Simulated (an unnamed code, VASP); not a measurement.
**Two plane-wave programs on Be**

File INCAR:

```
SYSTEM = Be
ALGO = Normal
EDIFF = 1E-7
ENCUT = 520
ISIF = 2
ISMEAR = -1
LASPH = .TRUE.
LCHARG = .FALSE.
LREAL = .FALSE.
LWAVE = .FALSE.
NBANDS = 9
NELM = 100
PREC = Accurate
SIGMA = 0.1
```

File KPOINTS:

```
k-points
0
G
  30 30 15
  0 0 0
```

File POSCAR:

```
Be
1.0
   -1.4799823764      1.2134231867      1.0828176791
    1.2134231867     -1.4799823764      1.0828176791
    2.6785497987      2.6785497987     -1.5710213233
Be
2
Direct
    0.9583948535      0.0416051465      0.0000000000
    0.7916051465      0.2083948535      0.5000000000
```

Input for the unnamed code:

```yaml
crystal:
  lattice:
    - [-1.4799823764, 1.2134231867, 1.0828176791]
    - [1.2134231867, -1.4799823764, 1.0828176791]
    - [2.6785497987, 2.6785497987, -1.5710213233]
  atoms:
    - { symbol: Be, position: [0.9583948535, 0.0416051465, 0.0] }
    - { symbol: Be, position: [0.7916051465, 0.2083948535, 0.5] }
hamiltonian:
  xc: lda
  pseudopotentials:
    kind: paw
    paw:
      Be: "pseudopotentials/Be.paw"
basis:
  ecutwfc: 420
  fft_grid_basis: typed
kpoints:
  mp_grid: { grid: [30, 30, 15], shift: [0, 0, 0] }
magnetization:
  spin_polarized: false
scf:
  occupations: { method: fermi_dirac, width: 0.1 }
output:
  stress: true
  write_density: true
  write_potential: true
  elf: true
  volumetric_format: npy
```

Alike in both runs: task single point; functional LDA; k mesh 30 × 30 × 15; occupations fermi-dirac, width 0.1 eV; no spin polarisation.

```csv
,VASP,unnamed code
version,VASP 6.6.1,unnamed code
potentials or method,"VASP PAW LDA potentials, release 64 (Be)","plane waves (420 eV) with PAW, scalar-relativistic"
plane-wave cutoff (eV),520,420
valence electrons in the cell,4,4
```

The unnamed code gave:

```
pressure (GPa)                                                : 5.7
traceless stress, the component that is largest in VASP (GPa) : 0.67
```

Estimate VASP's values.

pressure (GPa): 6.3; traceless stress, the component that is largest in VASP (GPa): 0.67.

The unnamed code warns that its potentials were made for another functional, while VASP's fit it. LDA's correlation is that of Perdew and Zunger in VASP and of Perdew and Wang (1992) in the unnamed code.
